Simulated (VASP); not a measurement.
A run of VASP 6.6.1 is set up as follows.

The input INCAR:

```
PREC = Accurate
ENCUT = 500
EDIFF = 1E-6
ISMEAR = 0
SIGMA = 0.01
LREAL = Auto
LASPH = T
NELM = 120
ALGO = Normal
ISIF = 2
LWAVE = F
LCHARG = F
GGA = PE
NBANDS = 166
GGA_COMPAT = F
```

KPOINTS

```
Automatic mesh
0
Gamma
  1 1 1
```

File POSCAR:

```
ZnSe
1.0
   -5.6648850000      5.6648850000     -5.6648850000
    5.6648850000      5.6648850000      5.6648850000
    5.6648850000     -5.6648850000     -5.6648850000
Zn Se
16 16
Direct
    0.0000000000      0.0000000000      0.0000000000
    0.0000000000      0.2500000000      0.7500000000
    0.0000000000      0.5000000000      0.5000000000
    0.0000000000      0.7500000000      0.2500000000
    0.2500000000      0.0000000000      0.7500000000
    0.2500000000      0.2500000000      0.5000000000
    0.2500000000      0.5000000000      0.2500000000
    0.2500000000      0.7500000000      0.0000000000
    0.5000000000      0.0000000000      0.5000000000
    0.5000000000      0.2500000000      0.2500000000
    0.5000000000      0.5000000000      0.0000000000
    0.5000000000      0.7500000000      0.7500000000
    0.7500000000      0.0000000000      0.2500000000
    0.7500000000      0.2500000000      0.0000000000
    0.7500000000      0.5000000000      0.7500000000
    0.7500000000      0.7500000000      0.5000000000
    0.0000000000      0.0000000000      0.2500000000
    0.0000000000      0.2500000000      0.0000000000
    0.0000000000      0.5000000000      0.7500000000
    0.0000000000      0.7500000000      0.5000000000
    0.2500000000      0.0000000000      0.0000000000
    0.2500000000      0.2500000000      0.7500000000
    0.2500000000      0.5000000000      0.5000000000
    0.2500000000      0.7500000000      0.2500000000
    0.5000000000      0.0000000000      0.7500000000
    0.5000000000      0.2500000000      0.5000000000
    0.5000000000      0.5000000000      0.2500000000
    0.5000000000      0.7500000000      0.0000000000
    0.7500000000      0.0000000000      0.5000000000
    0.7500000000      0.2500000000      0.2500000000
    0.7500000000      0.5000000000      0.0000000000
    0.7500000000      0.7500000000      0.7500000000
```

Potentials or basis: VASP PAW PBE potentials, release 64 (Zn, Se).

Launch:

```sh
$ cat potpaw_PBE.64/Zn/POTCAR potpaw_PBE.64/Se/POTCAR > POTCAR
$ mpirun -np 1 vasp_gam > vasp.out
```

Question: What does it give for the pressure?

Answer: 2.9 GPa.

Question: What does it give for the band gap on the k mesh?

Answer: 1.28 eV.

Caveat: the k points lie up to 0.78 Å⁻¹ apart; an odd mesh through Γ misses points on the zone boundary, where band edges can lie.

Run time: the PBE single point behind this (32 atoms in its input) took 3.5 min on one MPI rank of Intel Xeon 8481C. The host was shared with other jobs, which can slow a run.
